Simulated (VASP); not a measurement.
# CdSe (F-43m) in VASP: a series of runs

Runs on CdSe. Level: PBEsol. Tasks: single point, relaxation of cell and atoms.

Program: VASP 6.6.1. These are calculated values, not measurements. Logs are shortened: lines on timing, memory, paths and dates and some standing lists are left out, and cuts for length are marked.

### Step 1. The cell of the first run

It takes space group F-43m (No. 216, cubic). The conventional cell has a = 6.083 Å, b = 6.083 Å, c = 6.083 Å, α = 90.00°, β = 90.00°, γ = 90.00°. Within 3.5 Å of Cd (site symmetry -43m) lie 4 Se at 2.63 Å. Se (site symmetry -43m) has 4 Cd at 2.63 Å within 3.5 Å.

### Step 2. Single point, PBEsol

File INCAR:

```
SYSTEM = CdSe
PREC = Accurate
ENCUT = 520
EDIFF = 1E-7
ISMEAR = 0
SIGMA = 0.02
LREAL = .False.
LASPH = .True.
NELM = 80
ALGO = Normal
ISIF = 2
LWAVE = .False.
LCHARG = .False.
GGA = PS
NBANDS = 16
```

File KPOINTS:

```
regular mesh
0
Gamma
  10 10 10
  0 0 0
```

File POSCAR:

```
CdSe
1.0
    0.0000000000      3.0413095994      3.0413095994
    3.0413095994      0.0000000000      3.0413095994
    3.0413095994      3.0413095994      0.0000000000
Cd Se
1 1
Direct
    0.0000000000      0.0000000000      0.0000000000
    0.2500000000      0.2500000000      0.2500000000
```

Potentials or basis: VASP PAW PBE potentials, release 64 (Cd, Se).

The run is started by

```
$ cat potpaw_PBE.64/Cd/POTCAR potpaw_PBE.64/Se/POTCAR > POTCAR
$ mpirun -np 1 vasp_std > vasp.out
```

OUTCAR:

```text
SYSTEM = CdSe
   PREC = Accurate
   ENCUT = 520
   EDIFF = 1E-7
   ISMEAR = 0
   LREAL = .False.
   LASPH = .True.
   NELM = 80
   ISIF = 2
   GGA = PS

 ion  position               nearest neighbor table
   1  0.000  0.000  0.000-   2 2.63   2 2.63   2 2.63   2 2.63
   2  0.250  0.250  0.250-   1 2.63   1 2.63   1 2.63   1 2.63

  LATTYP: Found a face centered cubic cell.
 ALAT       =     6.0826191988

  Lattice vectors:

 A1 = (   0.0000000000,   3.0413095994,   3.0413095994)
 A2 = (   3.0413095994,   0.0000000000,   3.0413095994)
 A3 = (   3.0413095994,   3.0413095994,   0.0000000000)

Analysis of symmetry for initial positions (statically):
=====================================================================
 Subroutine PRICEL returns:
 Original cell was already a primitive cell.

 Routine SETGRP: Setting up the symmetry group for a
 face centered cubic supercell.

 Subroutine GETGRP returns: Found 24 space group operations
 (whereof 24 operations were pure point group operations)
 out of a pool of 48 trial point group operations.

The static configuration has the point symmetry T_d .

Analysis of symmetry for dynamics (positions and initial velocities):
=====================================================================
 Subroutine PRICEL returns:
 Original cell was already a primitive cell.

 Routine SETGRP: Setting up the symmetry group for a
 face centered cubic supercell.

 Subroutine GETGRP returns: Found 24 space group operations
 (whereof 24 operations were pure point group operations)
 out of a pool of 48 trial point group operations.

The dynamic configuration has the point symmetry T_d .

 Subroutine INISYM returns: Found 24 space group operations
 (whereof 24 operations are pure point group operations),
 and found     1 'primitive' translations

----------------------------------------------------------------------------------------

                                     Primitive cell

  volume of cell :      56.2616

  direct lattice vectors                    reciprocal lattice vectors
     0.000000000  3.041309599  3.041309599    -0.164402861  0.164402861  0.164402861
     3.041309599  0.000000000  3.041309599     0.164402861 -0.164402861  0.164402861
     3.041309599  3.041309599  0.000000000     0.164402861  0.164402861 -0.164402861
[... 74 lines left out ...]
 SYSTEM =  CdSe
   PREC   = accura    normal or accurate (medium, high low for compatibility)
   ISTART =      0    job   : 0-new  1-cont  2-samecut
   ICHARG =      2    charge: 1-file 2-atom 10-const
   ISPIN  =      1    spin polarized calculation?
   LNONCOLLINEAR =      F non collinear calculations
   LSORBIT =      F    spin-orbit coupling
   LASPH  =      T    aspherical Exc in radial PAW
   ENCUT  =  520.0 eV  38.22 Ry    6.18 a.u.   8.00  8.00  8.00*2*pi/ulx,y,z
   NELM   =     80;   NELMIN=  2; NELMDL= -5     # of ELM steps
   EDIFF  = 0.1E-06   stopping-criterion for ELM
   LREAL  =      F    real-space projection
   EDIFFG = 0.1E-05   stopping-criterion for IOM
   NSW    =      0    number of steps for IOM
   IBRION =     -1    ionic relax: 0-MD 1-quasi-New 2-CG
   NFREE  =      0    steps in history (QN), initial steepest desc. (CG)
   ISIF   =      2    stress and relaxation
   ISYM   =      2    0-nonsym 1-usesym 2-fastsym
   POTIM  = 0.5000    time-step for ionic-motion
   TEBEG  =    0.0;   TEEND  =   0.0 temperature during run
   PSTRESS=    0.0 pullay stress
   NELECT =      18.0000    total number of electrons
   NUPDOWN=      -1.0000    fix difference up-down
   EMIN   =  10.00;   EMAX   =-10.00  energy-range for DOS
   EFERMI =   0.00;   METHOD = LEGACY
   ISMEAR =     0;   SIGMA  =   0.02  broadening in eV -4-tet -1-fermi 0-gaus
   EFERMI_NEDOS =   21; number of points for ismear=-14 and -15
   IALGO  =     38    algorithm
   IMIX   =      4    mixing-type and parameters
     AMIX     =   0.40;   BMIX     =  1.00
     AMIX_MAG =   1.60;   BMIX_MAG =  1.00
  volume/ion in A,a.u.               =      28.13       189.84
  Fermi-wavevector in a.u.,A,eV,Ry     =   1.119683  2.115894 17.057484  1.253690
  Thomas-Fermi vector in A             =   2.256324
   LORBIT       =      0    0 simple, 1 ext, 2 COOP (PROOUT), +10 PAW based schemes
   GGA     = PS    functional components
   LHFCALC =     F    Hartree Fock is set to
   AEXX    =    0.0000 exact exchange contribution
   IVDW    =     0    specifies the selected vdW correction
   LEPSILON=     F    determine dielectric tensor
   LRPA    =     F    only Hartree local field effects (RPA)
 non-spin polarized calculation
 Gauss-broadening in eV      SIGMA  =   0.02
  energy-cutoff  :      520.00
  volume of cell :       56.26
 maximum number of plane-waves:      1528
   NGX = 15   NGY = 15   NGZ = 15

 number of electron      18.0000002 magnetization

 Free energy of the ion-electron system (eV)
  ---------------------------------------------------
  ext. energy  EPLUGINS =         0.00000000
  ---------------------------------------------------
  free energy    TOTEN  =        -6.17778142 eV

  energy without entropy =       -6.17778142  energy(sigma->0) =       -6.17778142

 E-fermi :   0.9768     XC(G=0):  -9.0989

 val. band max:        0.8107168964   @ k =   0.0000   0.0000   0.0000
 cond. band min:       1.2934827128   @ k =   0.0000   0.0000   0.0000
 fundamental gap:      0.4827658164
 Fermi energy:         0.9768228343

 k-point     1 :       0.0000    0.0000    0.0000
  band No.  band energies     occupation
      1     -11.8128      2.00000
      2      -7.1015      2.00000
      3      -7.1015      2.00000
      4      -7.1015      2.00000
      5      -6.7201      2.00000
      6      -6.7201      2.00000
[... 433 lines left out ...]
      3      -6.9036      2.00000
      4      -6.8585      2.00000
      5      -6.6749      2.00000
      6      -6.5605      2.00000
[... 8 lines left out ...]
     15      12.9932      0.00000
     16      14.3952      0.00000

 [... further k-points ...]
[... 5 lines left out ...]
  --------------------------------------------------------------------------------------
  -------------------------------------------------------------------------------------
  Total        0.1095500      0.1095500      0.1095500      0.0000000      0.0000000      0.0000000
  in kB        3.1196876      3.1196876      3.1196876      0.0000000      0.0000000      0.0000000
  external PRESSURE =       3.1196876 kB  Pullay stress =       0.0000000 kB

 VOLUME and BASIS-vectors are now :
 -----------------------------------------------------------------------------
  energy-cutoff  :      520.00
  volume of cell :       56.26
      direct lattice vectors                 reciprocal lattice vectors
     0.000000000  3.041309599  3.041309599    -0.164402861  0.164402861  0.164402861
     3.041309599  0.000000000  3.041309599     0.164402861 -0.164402861  0.164402861
     3.041309599  3.041309599  0.000000000     0.164402861  0.164402861 -0.164402861

 POSITION                                       TOTAL-FORCE (eV/Angst)
 -----------------------------------------------------------------------------------
      0.00000      0.00000      0.00000        -0.000000      0.000000     -0.000000
      1.52065      1.52065      1.52065         0.000000     -0.000000      0.000000
 -----------------------------------------------------------------------------------
    total drift:                               -0.000000     -0.000000     -0.000000

  FREE ENERGIE OF THE ION-ELECTRON SYSTEM (eV)
  ---------------------------------------------------
  free  energy   TOTEN  =        -6.1777814196 eV

  energy  without entropy=       -6.1777814196  energy(sigma->0) =       -6.17778142
```

stdout:

```text
POSCAR found type information on POSCAR CdSe
 POSCAR found :  2 types and       2 ions
 scaLAPACK will be used
 -----------------------------------------------------------------------------
|                                                                             |
|                                                                             |
|     You enforced a specific xc type in the INCAR file but a different       |
|     I HOPE YOU KNOW WHAT YOU ARE DOING!                                     |
|                                                                             |
 -----------------------------------------------------------------------------

 LDA part: xc-table for (Slater+PW92), standard interpolation
 POSCAR, INCAR and KPOINTS ok, starting setup
 FFT: planning ... GRIDC
 FFT: planning ... GRID_SOFT
 FFT: planning ... GRID
 WAVECAR not read
 entering main loop
```

Wall time 26 s (1 thread of Intel Xeon Platinum 8488C (Sapphire Rapids), shared host); peak memory 0.2 GiB.

What came out:

- Free energy: -6.1778 eV
- Pressure: 0.3 GPa
- Band gap on the k mesh: 0.48 eV, direct

Levels at points of the mesh, in eV from the valence-band top:
| k point | band 7 | band 8 | band 9 | band 10 | band 11 | band 12 |
| --- | --- | --- | --- | --- | --- | --- |
| (0.00, 0.00, 0.00) | 0.00 | 0.00 | 0.00 | 0.48 | 5.85 | 5.85 |
| (0.50, 0.00, 0.00) | -4.45 | -0.76 | -0.76 | 2.29 | 6.36 | 6.36 |
| (0.50, 0.50, 0.00) | -4.13 | -1.88 | -1.88 | 3.00 | 3.67 | 8.98 |

Caveat: the PAW data sets were made with another functional, which shifts forces and pressure a little. As with any semilocal functional, this PBEsol gap is likely too small.

### Step 3. Relaxation of cell and atoms, PBEsol

This run uses another cell than the first one, of 28.94 Å³/atom, 1.029 times its volume.

File INCAR:

```
  PREC = Accurate
  ENCUT = 600
  EDIFF = 1E-6
  ISMEAR = 0
  SIGMA = 0.02
  LREAL = F
  LASPH = T
  NELM = 60
  ALGO = Normal
  ISIF = 3
  LWAVE = F
  LCHARG = F
  GGA = PS
  IBRION = 2
  NSW = 100
  EDIFFG = -0.005
```

File KPOINTS:

```
regular mesh
0
Gamma
  10 10 10
```

File POSCAR:

```
CdSe
1.0
    0.0000000000      3.0702712000      3.0702712000
    3.0702712000      0.0000000000      3.0702712000
    3.0702712000      3.0702712000      0.0000000000
Cd Se
1 1
Direct
    0.0000000000      0.0000000000      0.0000000000
    0.2500000000      0.2500000000      0.2500000000
```

Potentials or basis: VASP PAW PBE potentials, release 64 (Cd, Se).

The run is started by

```
$ cat potpaw_PBE.64/Cd/POTCAR potpaw_PBE.64/Se/POTCAR > POTCAR
$ mpirun -np 1 vasp_std > vasp.out
```

OUTCAR:

```text
PREC = Accurate
   ENCUT = 600
   EDIFF = 1E-6
   ISMEAR = 0
   LREAL = F
   LASPH = T
   NELM = 60
   ISIF = 3
   GGA = PS
   IBRION = 2
   NSW = 100
   EDIFFG = -0.005

 ion  position               nearest neighbor table
   1  0.000  0.000  0.000-   2 2.66   2 2.66   2 2.66   2 2.66
   2  0.250  0.250  0.250-   1 2.66   1 2.66   1 2.66   1 2.66

  LATTYP: Found a face centered cubic cell.
 ALAT       =     6.1405424000

  Lattice vectors:

 A1 = (   0.0000000000,   3.0702712000,   3.0702712000)
 A2 = (   3.0702712000,   0.0000000000,   3.0702712000)
 A3 = (   3.0702712000,   3.0702712000,   0.0000000000)

Analysis of symmetry for initial positions (statically):
=====================================================================
 Subroutine PRICEL returns:
 Original cell was already a primitive cell.

 Routine SETGRP: Setting up the symmetry group for a
 face centered cubic supercell.

 Subroutine GETGRP returns: Found 24 space group operations
 (whereof 24 operations were pure point group operations)
 out of a pool of 48 trial point group operations.

The static configuration has the point symmetry T_d .

Analysis of symmetry for dynamics (positions and initial velocities):
=====================================================================
 Subroutine PRICEL returns:
 Original cell was already a primitive cell.

 Routine SETGRP: Setting up the symmetry group for a
 face centered cubic supercell.

 Subroutine GETGRP returns: Found 24 space group operations
 (whereof 24 operations were pure point group operations)
 out of a pool of 48 trial point group operations.

The dynamic configuration has the point symmetry T_d .

 Subroutine INISYM returns: Found 24 space group operations
 (whereof 24 operations are pure point group operations),
 and found     1 'primitive' translations

[... 128 lines left out ...]
  energy-cutoff  :      600.00
  volume of cell :       57.88
 maximum number of plane-waves:      1964
   NGX = 17   NGY = 17   NGZ = 17

--------------------------------------- Ionic step        1  -------------------------------------------

 number of electron      17.9999997 magnetization

 Free energy of the ion-electron system (eV)
  ---------------------------------------------------
  ext. energy  EPLUGINS =         0.00000000
  ---------------------------------------------------
  free energy    TOTEN  =        -6.17357669 eV

  energy without entropy =       -6.17357669  energy(sigma->0) =       -6.17357669

------------------------ aborting loop because EDIFF is reached ----------------------------------------

  FORCE on cell =-STRESS in cart. coord.  units (eV):
  Direction    XX          YY          ZZ          XY          YZ          ZX
  --------------------------------------------------------------------------------------
  -------------------------------------------------------------------------------------
  Total       -0.4148900     -0.4148900     -0.4148900      0.0000000      0.0000000      0.0000000
  in kB      -11.4837396    -11.4837396    -11.4837396      0.0000000      0.0000000      0.0000000
  external PRESSURE =     -11.4837396 kB  Pullay stress =       0.0000000 kB
[... 59 lines left out ...]
--------------------------------------- Ionic step        3  -------------------------------------------

 number of electron      17.9999998 magnetization

 Free energy of the ion-electron system (eV)
  ---------------------------------------------------
  ext. energy  EPLUGINS =         0.00000000
  ---------------------------------------------------
  free energy    TOTEN  =        -6.17851398 eV

  energy without entropy =       -6.17851398  energy(sigma->0) =       -6.17851398

 E-fermi :   0.8651     XC(G=0):  -9.0771

 val. band max:        0.7719015290   @ k =   0.0000   0.0000   0.0000
 cond. band min:       1.2452775497   @ k =   0.0000   0.0000   0.0000
 fundamental gap:      0.4733760207
 Fermi energy:         0.8650779142

 k-point     1 :       0.0000    0.0000    0.0000
  band No.  band energies     occupation
      1     -11.8243      2.00000
      2      -7.1244      2.00000
      3      -7.1244      2.00000
      4      -7.1244      2.00000
      5      -6.7484      2.00000
      6      -6.7484      2.00000
      7       0.7719      2.00000
      8       0.7719      2.00000
      9       0.7719      2.00000
     10       1.2453      0.00000
     11       6.6271      0.00000
     12       6.6271      0.00000
     13       6.6271      0.00000
[... 354 lines left out ...]
  band No.  band energies     occupation
      1     -11.4269      2.00000
      2      -6.9578      2.00000
      3      -6.9293      2.00000
      4      -6.8842      2.00000
      5      -6.7038      2.00000
      6      -6.5898      2.00000
      7      -2.7671      2.00000
      8      -0.8890      2.00000
      9      -0.7222      2.00000
     10       4.2506      0.00000
     11       4.7629      0.00000
     12       8.2190      0.00000
     13       9.2915      0.00000

 [... further k-points ...]
[... 5 lines left out ...]
  --------------------------------------------------------------------------------------
  -------------------------------------------------------------------------------------
  Total        0.0076780      0.0076780      0.0076780      0.0000000      0.0000000      0.0000000
  in kB        0.2175963      0.2175963      0.2175963      0.0000000      0.0000000      0.0000000
  external PRESSURE =       0.2175963 kB  Pullay stress =       0.0000000 kB
[... 17 lines left out ...]
  FREE ENERGIE OF THE ION-ELECTRON SYSTEM (eV)
  ---------------------------------------------------
  free  energy   TOTEN  =        -6.1785139848 eV

  energy  without entropy=       -6.1785139848  energy(sigma->0) =       -6.17851398

 reached required accuracy - stopping structural energy minimisation
```

OSZICAR:

```text
N       E                     dE             d eps       ncg     rms          rms(c)
DAV:   1     0.113619648738E+03    0.11362E+03   -0.97168E+03  1246   0.140E+03
DAV:   2    -0.144136003888E+01   -0.11506E+03   -0.11021E+03  1412   0.295E+02
DAV:   3    -0.652466298579E+01   -0.50833E+01   -0.50678E+01  1412   0.644E+01
[... 22 lines left out ...]
DAV:   2    -0.617929039328E+01    0.65228E-02   -0.16554E-02  1317   0.207E+00    0.217E-01
DAV:   3    -0.617860142252E+01    0.68897E-03   -0.18389E-03  1292   0.492E-01    0.186E-01
DAV:   4    -0.617852019438E+01    0.81228E-04   -0.12951E-04  1252   0.114E-01    0.299E-02
DAV:   5    -0.617851430825E+01    0.58861E-05   -0.26864E-05  1452   0.797E-02    0.101E-02
DAV:   6    -0.617851398478E+01    0.32347E-06   -0.44756E-06  1242   0.309E-02
   3 F= -.61785140E+01 E0= -.61785140E+01  d E =-.493730E-02
```

Run time: 75 s. Hardware: 1 thread of Intel Xeon Platinum 8488C (Sapphire Rapids), shared host; peak memory 0.24 GiB.

Results:

```
Free energy                            : -6.1785 eV
Relaxed volume                         : 28.27 Å³/atom
Relaxed cell                           : a = 4.308 Å, b = 4.308 Å, c = 4.308 Å, α = 60.00°, β = 60.00°, γ = 60.00°
Space group after relaxing (to 0.05 Å) : F-43m (No. 216)
Energy gained by relaxing              : 2.5 meV/atom
Ionic steps                            : 3
Pressure after relaxing                : 0.0 GPa
Band gap on the k mesh                 : 0.47 eV, direct
```

Step by step:
```
step  energy change (eV)  largest force (eV/Å)  pressure (GPa)  volume (Å³)
   1              0.0000                0.0000           -1.15        57.88
   2             -0.0045                0.0000            0.33        56.16
   3             -0.0049                0.0000            0.02        56.53
```

Final structure:
```cif
data_structure
_symmetry_space_group_name_H-M 'P 1'
_symmetry_Int_Tables_number 1
_cell_length_a 4.3080
_cell_length_b 4.3080
_cell_length_c 4.3080
_cell_angle_alpha 60.000
_cell_angle_beta 60.000
_cell_angle_gamma 60.000
_cell_volume 56.53
loop_
_atom_site_label
_atom_site_type_symbol
_atom_site_fract_x
_atom_site_fract_y
_atom_site_fract_z
_atom_site_occupancy
Cd1 Cd 0.00000 0.00000 0.00000 1
Se1 Se 0.25000 0.25000 0.25000 1
```

Levels at points of the mesh, in eV from the valence-band top:
| k point | band 6 | band 7 | band 8 | band 9 | band 10 | band 11 | band 12 | band 13 |
| --- | --- | --- | --- | --- | --- | --- | --- | --- |
| (0.00, 0.00, 0.00) | -7.52 | 0.00 | 0.00 | 0.00 | 0.47 | 5.86 | 5.86 | 5.86 |
| (0.50, 0.00, 0.00) | -7.23 | -4.42 | -0.75 | -0.75 | 2.28 | 6.36 | 6.36 | 7.27 |
| (0.50, 0.50, 0.00) | -7.17 | -4.11 | -1.86 | -1.86 | 3.01 | 3.67 | 8.96 | 10.10 |

Caveat: the PAW data sets were made with another functional, which shifts forces and pressure a little.
